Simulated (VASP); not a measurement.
The system is Ti.

```
CELL_PARAMETERS angstrom
-1.64100 1.64100 1.62459
1.64100 -1.64100 1.62459
1.64100 1.64100 -1.62459
ATOMIC_POSITIONS crystal
Ti 0.00000 0.00000 0.00000
```

This cell differs from its parent crystal: zz strain of -1 %.

Base run:

| Quantity | Value |
| --- | --- |
| Program | VASP 6.6.1 |
| Functional | PBEsol |
| Potentials or basis | VASP PAW PBE potentials, release 64 (Ti_sv) |
| Cutoff | 400 eV |
| k mesh | 17 × 17 × 17 |
| Occupations | fermi-dirac, width 0.08 eV |
| Spin | no spin polarisation |

Its results: band gap on the k mesh zero (bands 6 and 7 overlap by 1.59 eV); pressure -6.4 GPa.

Question: The run is repeated on the same cell with these changes: cutoff from 400 eV to 500 eV; further incar settings from ALGO = Normal; EDIFF = 1e-08; NBANDS = 12 to ALGO = Normal; EDIFF = 1e-06; NBANDS = 12. What comes out?

Answer: Band gap on the k mesh zero (bands 6 and 7 overlap by 1.59 eV); pressure -5.8 GPa.

Caveats: the cell stands under tension; the PAW data sets were made with another functional, which shifts forces and pressure a little.

Time and hardware: of two timed runs behind this, the shorter took 31 s of wall time and the longer 57 s, on one MPI rank of Intel Xeon (Emerald Rapids) or Intel Xeon 8481C. Among them: PBEsol single point, 57 s. Launch command: `mpirun -np 1 vasp_std > vasp.out`. The hosts were shared with other jobs.
